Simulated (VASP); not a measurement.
# BN (Imm2) in VASP: single point with HSE06

Aim: the single point of BN with HSE06.

Everything below comes from runs of VASP 6.6.1. Logs are shortened: lines on timing, memory, paths and dates and some standing lists are left out, and cuts for length are marked.

### Step 1. The cell of the first run

The structure is orthorhombic, space group Imm2 (No. 44). The conventional cell has a = 2.500 Å, b = 2.604 Å, c = 3.610 Å, α = 90.00°, β = 90.00°, γ = 90.00°. B (site symmetry mm2) has 4 N at 1.54 to 1.58 Å within 2.1 Å. N (site symmetry mm2) has 4 B at 1.54 to 1.58 Å within 2.1 Å.

### Step 2. Single point, HSE06 (shear xy strain -4.1%)

POSCAR reads:

```
BN
1.0
   -0.0367281979      1.8048254497      1.8048254497
    1.8048254497     -0.0367281979      1.8048254497
    1.7680972518      1.7680972518      0.0000000000
B N
1 1
Direct
   -0.0001890164     -0.0001890164      0.0001890164
    0.2501890164      0.2501890164      0.2498109836
```

INCAR.step1 reads:

```
SYSTEM = BN
  ALGO = Normal
  EDIFF = 1E-5
  ENCUT = 520
  GGA = PE
  ISIF = 2
  ISMEAR = 0
  LASPH = .TRUE.
  LREAL = .FALSE.
  LWAVE = .TRUE.
  NBANDS = 11
  NELM = 80
  PREC = Accurate
  SIGMA = 0.01
```

INCAR.step2 reads:

```
SYSTEM = BN
  ALGO = Normal
  EDIFF = 1E-6
  ENCUT = 520
  GGA = PE
  HFSCREEN = 0.2079
  ISIF = 2
  ISMEAR = 0
  ISTART = 1
  LASPH = .TRUE.
  LCHARG = .TRUE.
  LELF = .TRUE.
  LHFCALC = .TRUE.
  LREAL = .FALSE.
  LVHAR = .TRUE.
  LWAVE = .FALSE.
  NBANDS = 11
  NELM = 80
  PREC = Accurate
  PRECFOCK = Normal
  SIGMA = 0.01
```

KPOINTS reads:

```
k-points
0
G
  8 8 8
  0 0 0
```

Potentials or basis: VASP PAW PBE potentials, release 64 (B, N).

On the command line:

```bash
$ cat potpaw_PBE.64/B/POTCAR potpaw_PBE.64/N/POTCAR > POTCAR
$ cp INCAR.step1 INCAR
$ mpirun -np 1 vasp_std > vasp.out
$ cp INCAR.step2 INCAR
$ mpirun -np 1 vasp_std > vasp.out
```

OUTCAR:

```text
SYSTEM = BN
   EDIFF = 1E-6
   ENCUT = 520
   GGA = PE
   HFSCREEN = 0.2079
   ISIF = 2
   ISMEAR = 0
   ISTART = 1
   LASPH = .TRUE.
   LHFCALC = .TRUE.
   LREAL = .FALSE.
   NELM = 80
   PREC = Accurate
   PRECFOCK = Normal

 ion  position               nearest neighbor table
   1  1.000  1.000  0.000-   2 1.54   2 1.54   2 1.58   2 1.58
   2  0.250  0.250  0.250-   1 1.54   1 1.54   1 1.58   1 1.58

  LATTYP: Found a body centered orthorhombic cell.
 ALAT       =     2.5004671131
 B/A-ratio  =     1.0415454499
 C/A-ratio  =     1.4435906317

  Lattice vectors:

 A1 = (   0.0367281979,  -1.8048254497,  -1.8048254497)
 A2 = (  -0.0367281979,   1.8048254497,  -1.8048254497)
 A3 = (   1.8048254497,  -0.0367281979,   1.8048254497)

Analysis of symmetry for initial positions (statically):
=====================================================================
 Subroutine PRICEL returns:
 Original cell was already a primitive cell.

 Routine SETGRP: Setting up the symmetry group for a
 body centered orthorhombic supercell.

 Subroutine GETGRP returns: Found  4 space group operations
 (whereof  4 operations were pure point group operations)
 out of a pool of  8 trial point group operations.

The static configuration has the point symmetry C_2v.

Analysis of symmetry for dynamics (positions and initial velocities):
=====================================================================
 Subroutine PRICEL returns:
 Original cell was already a primitive cell.

 Routine SETGRP: Setting up the symmetry group for a
 body centered orthorhombic supercell.

 Subroutine GETGRP returns: Found  4 space group operations
 (whereof  4 operations were pure point group operations)
 out of a pool of  8 trial point group operations.

The dynamic configuration has the point symmetry C_2v.

 Subroutine INISYM returns: Found  4 space group operations
 (whereof  4 operations are pure point group operations),
 and found     1 'primitive' translations

----------------------------------------------------------------------------------------

                                     Primitive cell

  volume of cell :      11.7532

  direct lattice vectors                    reciprocal lattice vectors
    -0.036728198  1.804825450  1.804825450    -0.271509875  0.271509875  0.277035101
     1.804825450 -0.036728198  1.804825450     0.271509875 -0.271509875  0.277035101
     1.768097252  1.768097252  0.000000000     0.282789875  0.282789875 -0.277035101

[... 93 lines left out ...]
   PSTRESS=    0.0 pullay stress
   NELECT =       8.0000    total number of electrons
   NUPDOWN=      -1.0000    fix difference up-down
   EMIN   =  10.00;   EMAX   =-10.00  energy-range for DOS
   EFERMI =   0.00;   METHOD = LEGACY
   ISMEAR =     0;   SIGMA  =   0.01  broadening in eV -4-tet -1-fermi 0-gaus
   EFERMI_NEDOS =   21; number of points for ismear=-14 and -15
   IALGO  =     38    algorithm
   IMIX   =      1    mixing-type and parameters
     AMIX     =   0.40;   BMIX     =  1.00
     AMIX_MAG =   1.60;   BMIX_MAG =  1.00
  volume/ion in A,a.u.               =       5.88        39.66
  Fermi-wavevector in a.u.,A,eV,Ry     =   1.440079  2.721354 28.216128  2.073827
  Thomas-Fermi vector in A             =   2.558863
   LORBIT       =      0    0 simple, 1 ext, 2 COOP (PROOUT), +10 PAW based schemes
   GGA     = PE    functional components
   LHFCALC =     T    Hartree Fock is set to
   PRECFOCK=normal    Normal, Fast or Accurate (Low or Medium for compatibility)
   ENCUT4O =  -1.0   cutoff for four orbital integrals eV
   NKREDX  =     1    reduce k-point grid by
   NKREDY  =     1    reduce k-point grid by
   NKREDZ  =     1    reduce k-point grid by
   AEXX    =    0.2500 exact exchange contribution
   HFSCREEN=    0.2079 screening length (either q_TF or 0.3 A-1)
   HFSCREENC=   0.2079 screening length for correlation (either q_TF or 0.3 A-1)
   ENCUTFOCK=  -1.0 apply spherical cutoff to Coloumb kernel
   IVDW    =     0    specifies the selected vdW correction
   LEPSILON=     F    determine dielectric tensor
   LRPA    =     F    only Hartree local field effects (RPA)
 non-spin polarized calculation
 Gauss-broadening in eV      SIGMA  =   0.01
  energy-cutoff  :      520.00
  volume of cell :       11.75
 maximum number of plane-waves:       331
  NGX = 16; NGY = 16; NGZ = 14

 number of electron       7.9999999 magnetization

 Free energy of the ion-electron system (eV)
  ---------------------------------------------------
  ext. energy  EPLUGINS =         0.00000000
  ---------------------------------------------------
  free energy    TOTEN  =       -20.29877031 eV

  energy without entropy =      -20.29877031  energy(sigma->0) =      -20.29877031

 E-fermi :   6.9057     XC(G=0): -10.5068

 val. band max:        6.6880739666   @ k =   0.0000   0.0000   0.0000
 cond. band min:      12.2811093848   @ k =   0.5000   0.5000   0.0000
 fundamental gap:      5.5930354181
 Fermi energy:         6.9057020209

 k-point     1 :       0.0000    0.0000    0.0000
  band No.  band energies     occupation
      1     -15.5636      2.00000
      2       6.5322      2.00000
      3       6.5829      2.00000
      4       6.6881      2.00000
      5      16.6212      0.00000
      6      16.8133      0.00000
      7      17.7631      0.00000
      8      19.2034      0.00000
      9      33.4263      0.00000
     10      36.4157      0.00000
     11      36.4710      0.00000
[... 309 lines left out ...]
 k-point    24 :       0.2500    0.0000    0.1250
  band No.  band energies     occupation
      1     -14.1241      2.00000
      2       1.9159      2.00000
      3       4.5154      2.00000
      4       5.0414      2.00000
      5      16.7212      0.00000
      6      19.9673      0.00000
      7      20.2347      0.00000
      8      21.3385      0.00000
      9      28.0592      0.00000
     10      34.9107      0.00000
     11      35.8890      0.00000

 [... further k-points ...]
[... 5 lines left out ...]
  --------------------------------------------------------------------------------------
  -------------------------------------------------------------------------------------
  Total       -0.2133145     -0.2133145     -0.2745775      1.4140089      0.0000000      0.0000000
  in kB      -29.0787137    -29.0787137    -37.4299968    192.7555922      0.0000000      0.0000000
  external PRESSURE =     -31.8624747 kB  Pullay stress =       0.0000000 kB

 VOLUME and BASIS-vectors are now :
 -----------------------------------------------------------------------------
  energy-cutoff  :      520.00
  volume of cell :       11.75
      direct lattice vectors                 reciprocal lattice vectors
    -0.036728198  1.804825450  1.804825450    -0.271509875  0.271509875  0.277035101
     1.804825450 -0.036728198  1.804825450     0.271509875 -0.271509875  0.277035101
     1.768097252  1.768097252  0.000000000     0.282789875  0.282789875 -0.277035101

 POSITION                                       TOTAL-FORCE (eV/Angst)
 -----------------------------------------------------------------------------------
      1.76810      1.76810      3.60897         0.000000      0.000000     -0.038008
      0.88405      0.88405      0.90310         0.000000      0.000000      0.038008
 -----------------------------------------------------------------------------------
    total drift:                               -0.000000     -0.000000      0.000022

  FREE ENERGIE OF THE ION-ELECTRON SYSTEM (eV)
  ---------------------------------------------------
  free  energy   TOTEN  =       -20.2987703070 eV

  energy  without entropy=      -20.2987703070  energy(sigma->0) =      -20.29877031
```

Run time: 84 min. Hardware: 1 thread of Intel Xeon 8259CL, shared host; peak memory 0.21 GiB.

What came out:

- Free energy: -20.2988 eV
- Pressure: -3.2 GPa
- Largest force: 0.038 eV/Å
- Band gap on the k mesh: 5.59 eV (least direct gap 9.93 eV)

Forces on the atoms (eV/Å):
```
B    0.000  0.000 -0.038
N    0.000  0.000  0.038
```

Stress tensor (GPa, compression positive):
```
-2.91 19.28  0.00
19.28 -2.91  0.00
 0.00  0.00 -3.74
```

Caveat: the cell differs from its parent crystal (shear xy strain -4.1%); the cell stands under tension; the PAW data sets were made with another functional, which shifts forces and pressure a little.
